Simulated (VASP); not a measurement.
**MgO: elastic constants with PBEsol**

Crystal: MgO.

```xyz
2
Lattice="0.0000 2.0305 2.0305 2.0305 0.0000 2.0305 2.0305 2.0305 0.0000" Properties=species:S:1:pos:R:3 pbc="T T T"
Mg    0.0000    0.0000    0.0000
O     2.0305    2.0305    2.0305
```

```
Program                   : VASP 6.6.1
Task                      : elastic constants
Functional                : PBEsol
Potentials or basis       : VASP PAW PBE potentials, release 64 (Mg, O)
Cutoff                    : 600 eV
k mesh                    : 10 × 10 × 10
Occupations               : gaussian, width 0.01 eV
Spin                      : no spin polarisation
Dipole correction         : no
Ions in elastic constants : relaxed
Further INCAR settings    : ALGO = Normal; EDIFF = 1e-08; NBANDS = 11; IBRION = 6; POTIM = 0.015; NSW = 1; ISIF = 3
```

```yaml
Elastic_constants_C11_C12_C44: 490, 124, 164 GPa
Voigt_bulk_modulus: 246 GPa
Highest_phonon_frequency_at_Γ_LO-TO_splitting_left_out: 497 cm⁻¹
```

Phonon frequencies in cm⁻¹ (negative: imaginary):
```tsv
q point	frequencies
(0.000, 0.000, 0.000)	0 0 0 497 497 497
```

Elastic tensor in Voigt notation (GPa, in the Cartesian axes of the cell as first typed):
```
490 124 124   0   0   0
124 490 124   0   0   0
124 124 490   0   0   0
  0   0   0 164   0   0
  0   0   0   0 164   0
  0   0   0   0   0 164
```

Clamped-ion elastic tensor (GPa):
```
490 124 124   0   0   0
124 490 124   0   0   0
124 124 490   0   0   0
  0   0   0 164   0   0
  0   0   0   0 164   0
  0   0   0   0   0 164
```

Wall time 110 s on 1 thread of Intel(R) Xeon(R) 6975P-C (Granite Rapids), on a shared host, peak memory 0.25 GiB.

On the elastic constants: the cell is under a pressure of 21.5 GPa, the mean of the first three numbers on the first "in kB" line of OUTCAR. With IBRION = 6, VASP's tables follow a convention in which the nine constants of the upper-left block (C11, C12, …, C33) lack the cell's pressure, while stability, moduli and sound speeds follow from the slopes of stress against strain, which include it. So 21.5 GPa was added to those nine, and the others, such as C44, are unchanged. That makes C11 490 GPa in place of 469, and the Voigt bulk modulus 246 GPa in place of 224.

Caveat: the cell is under stress, which shifts elastic constants; the PAW data sets were made with another functional, which shifts forces and pressure a little.
